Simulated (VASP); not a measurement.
Here is a VASP 6.6.1 calculation.

The input INCAR:

```
SYSTEM = Pt
ALGO = Normal
EDIFF = 1E-6
ENCUT = 500
GGA = PE
GGA_COMPAT = .FALSE.
ISIF = 2
ISMEAR = 0
LASPH = .TRUE.
LCHARG = .FALSE.
LREAL = .FALSE.
LWAVE = .FALSE.
NBANDS = 11
NELM = 120
PREC = Accurate
SIGMA = 0.1
```

Contents of KPOINTS:

```
k-points
0
G
  18 18 18
  0 0 0
```

Contents of POSCAR:

```
Pt
1.0
    0.0000000000      1.9848942399      1.9848942399
    1.9848942399      0.0000000000      1.9848942399
    1.9848942399      1.9848942399      0.0000000000
Pt
1
Direct
    0.0000000000      0.0000000000      0.0000000000
```

Potentials or basis: VASP PAW PBE potentials, release 64 (Pt).

The run is started by

```sh
$ cat potpaw_PBE.64/Pt/POTCAR > POTCAR
$ mpirun -np 1 vasp_std > vasp.out
```

Question: Predict the pressure.

Answer: -0.4 GPa.

Question: What does it give for the band gap on the k mesh?

Answer: Zero (bands 5 and 6 overlap by 2.09 eV).

Caveat: spin-orbit coupling is left out, which moves the levels of the heavy elements.

Time and hardware: the PBE single point behind this took 20 s on one MPI rank of Intel Xeon 8481C. The host was shared, so the time is rough.
